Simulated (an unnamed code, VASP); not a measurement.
# GdO in VASP and in the unnamed code

The input INCAR:

```
SYSTEM = GdO
  PREC = Accurate
  ENCUT = 600
  EDIFF = 1E-6
  ISMEAR = 0
  SIGMA = 0.05
  LREAL = .FALSE.
  LASPH = .TRUE.
  NELM = 200
  ALGO = Normal
  ISIF = 2
  LWAVE = .FALSE.
  LCHARG = .FALSE.
  ISPIN = 2
  MAGMOM = 7 0
  LORBIT = 11
  LMAXMIX = 6
  GGA = PE
  NBANDS = 23
  GGA_COMPAT = .FALSE.
```

The input KPOINTS:

```
regular mesh
0
G
  8 8 8
  0 0 0
```

The input POSCAR:

```
GdO
1.0
    0.0000000000      2.7000000000      2.7000000000
    2.7000000000      0.0000000000      2.7000000000
    2.7000000000      2.7000000000      0.0000000000
Gd O
1 1
Direct
    0.0000000000      0.0000000000      0.0000000000
    0.2500000000      0.2500000000      0.2500000000
```

Input for the unnamed code:

```yaml
crystal:
  lattice:
    - [0.0, 2.7, 2.7]
    - [2.7, 0.0, 2.7]
    - [2.7, 2.7, 0.0]
  atoms:
    - { symbol: Gd, position: [0.0, 0.0, 0.0], spin: 7.0 }
    - { symbol: O, position: [0.25, 0.25, 0.25] }
basis:
  ecutwfc: 420
  ecutrho_ratio: 4
kpoints:
  mp_grid: { grid: [8, 8, 8] }
hamiltonian:
  xc: pbe
scf:
  occupations: { method: gaussian, width: 0.05 }
output:
  forces: true
  stress: true
  eigenvalues: true
  populations: true
magnetization:
  spin_polarized: true
```

Alike in both runs: task single point; functional PBE; k mesh 8 × 8 × 8; occupations gaussian, width 0.05 eV; collinear spin.

```csv
,VASP,unnamed code
version,VASP 6.6.1,unnamed code
potentials or method,"VASP PAW PBE potentials, release 64 (Gd, O)","scalar-relativistic, plane waves, PAW"
plane-wave cutoff (eV),600,420
valence electrons in the cell,24,24
```

VASP gave:

```
gap on the k mesh at the Fermi level (eV)                     : none
pressure (GPa)                                                : -0.7
net moment per atom (μB)                                      : 3.78
size of the moment on the site where the two differ most (μB) : 6.87
```

Question: What did the unnamed code give for the same quantities?

Answer: gap on the k mesh at the Fermi level (eV): none; pressure (GPa): -0.7; net moment per atom (μB): 3.76; size of the moment on the site where the two differ most (μB): 6.82.

Site moments also hang on the region over which each program counts them. A gap of «none» marks a metal or a gap that the smearing closes.

Spin-orbit coupling is off throughout.

How long it took:

|  | VASP | unnamed code |
| --- | --- | --- |
| wall time | not given | 2.9 s |
| run on | 1 core | 4 threads |
| processor | Intel Xeon 8259CL | Arm Neoverse V2 |
| launch command | `mpirun -np 1 vasp_std > vasp.out` | `dft run input.yaml --threads 4 --pin off --max-ram 6144MiB --backend cpu --events-out ev --progress --plain --runs-dir out` |

Each time is that of a single run on a shared host, so it is rough. A run may also have computed things that aren't shown. The unnamed code was a development build.
